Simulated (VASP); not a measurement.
**HgTe: single point with PBEsol**

The system is HgTe.

```xyz
2
Lattice="-3.0456 3.0456 1.5594 3.0456 -3.0456 1.5594 3.0456 3.0456 -1.5594" Properties=species:S:1:pos:R:3 pbc="T T T"
Hg    3.0456    0.0000    0.7797
Te    0.0000    0.0000    0.0000
```

```json
{"Program": "VASP 6.6.1", "Task": "single point", "Functional": "PBEsol", "Potentials or basis": "VASP PAW PBE potentials, release 64 (Hg, Te)", "Cutoff": "500 eV", "k mesh": "4 × 4 × 4, shifted", "Occupations": "fermi-dirac, width 0.1 eV", "Spin": "non-collinear spin, zero start, spin-orbit coupling", "Starting moments": "[[0.0, 0.0, 0.0], [0.0, 0.0, 0.0]] μB", "Dipole correction": "no", "Further INCAR settings": "ALGO = Normal; EDIFF = 1e-06; NBANDS = 30"}
```

The pressure is -3.2 GPa. The net moment is 0.00 μB per cell. The valence electrons inside the program's atomic spheres are Hg 10.39; Te 3.28.

Stress tensor (GPa, compression positive):
```
-6.78  0.00  0.00
 0.00 -6.78  0.00
 0.00  0.00  3.99
```

Moments on the atoms (μB; x, y, z):
```
Hg  0.00 0.00 0.00
Te  0.00 0.00 0.00
```

Run time: 56 s on 1 thread of Intel Xeon 8481C (shared host), peak memory 0.38 GiB.

Caveat: the k points lie up to 0.57 Å⁻¹ apart; the PAW data sets were made with another functional, which shifts forces and pressure a little.
